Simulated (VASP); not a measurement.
Here is a VASP 6.6.1 calculation.

The input INCAR:

```
  ALGO = Normal
  EDIFF = 1E-6
  ENCUT = 400
  GGA = PS
  GGA_COMPAT = False
  ISIF = 2
  ISMEAR = 0
  LASPH = True
  LCHARG = True
  LELF = True
  LREAL = False
  LVHAR = True
  LWAVE = False
  NBANDS = 8
  NELM = 120
  NELMDL = -8
  PREC = Accurate
  SIGMA = 0.01
```

File KPOINTS:

```
k-points
0
Gamma
  1 1 1
```

Contents of POSCAR:

```
H
1.0
    8.0000000000      0.0000000000      0.0000000000
    0.0000000000      8.0000000000      0.0000000000
    0.0000000000      0.0000000000      8.0000000000
H
2
Direct
    0.5000000000      0.5000000000      0.4468750000
    0.5000000000      0.5000000000      0.5531250000
```

Potentials or basis: VASP PAW PBE potentials, release 64 (H).

Command:

```sh
$ cat potpaw_PBE.64/H/POTCAR > POTCAR
$ mpirun -np 1 vasp_gam > vasp.out
```

Task: Predict the largest force.

Result: 2.265 eV/Å.

Task: Predict the gap between the frontier levels.

Result: 9.42 eV.

Forces on the atoms (eV/Å):
```
H    0.000  0.000  2.265
H    0.000  0.000 -2.265
```

Caveat: the PAW data sets were made with another functional, which shifts forces and pressure a little.

The PBEsol single point behind this (2 atoms in its input) needed 22 s of wall time on one MPI rank of AMD EPYC 7R43 (Zen 3). The host was shared with other jobs.
